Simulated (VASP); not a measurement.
Here is a VASP 6.6.1 calculation.

File POSCAR:

```
P
1.0
    1.6538346590     -5.4984059606      0.0000000000
    1.6538346590      5.4984059606      0.0000000000
    0.0000000000      0.0000000000      4.5468944061
P
4
Direct
    0.0955109276      0.9044890724      0.9118095445
    0.5955109276      0.4044890724      0.5881904555
    0.9044890724      0.0955109276      0.0881904555
    0.4044890724      0.5955109276      0.4118095445
```

INCAR.step1

```
PREC = Accurate
ENCUT = 520
ISMEAR = -1
SIGMA = 0.3
LREAL = F
LASPH = T
NELM = 80
NBANDS = 18
GGA = PE
ALGO = Normal
EDIFF = 1E-4
LWAVE = T
LCHARG = F
```

The input INCAR.step2:

```
PREC = Accurate
ENCUT = 520
EDIFF = 1E-6
ISMEAR = -1
SIGMA = 0.3
LREAL = F
LASPH = T
NELM = 80
ALGO = Normal
ISIF = 2
LWAVE = F
LCHARG = F
METAGGA = R2SCAN
LMIXTAU = T
NBANDS = 18
ISTART = 1
```

KPOINTS

```
regular mesh
0
Gamma
  10 10 7
```

Potentials or basis: VASP PAW PBE potentials, release 64 (P).

Launch:

```bash
$ cat potpaw_PBE.64/P/POTCAR > POTCAR
$ cp INCAR.step1 INCAR
$ mpirun -np 1 vasp_std > vasp.out
$ cp INCAR.step2 INCAR
$ mpirun -np 1 vasp_std > vasp.out
```

(1) Predict the largest force.

(2) Predict the band gap on the k mesh.

(3) What does it give for the pressure?

## Answers

(1) 0.100 eV/Å.

(2) 0.29 eV.

(3) -0.7 GPa.

Caveat: so wide a smearing shifts energies and pressures; the PAW data sets were made with another functional, which shifts forces and pressure a little.

The r2SCAN single point behind this (4 atoms in its input) needed 14 min on one MPI rank of Intel Xeon 6975P-C (Granite Rapids). The host was shared, so the time is rough.
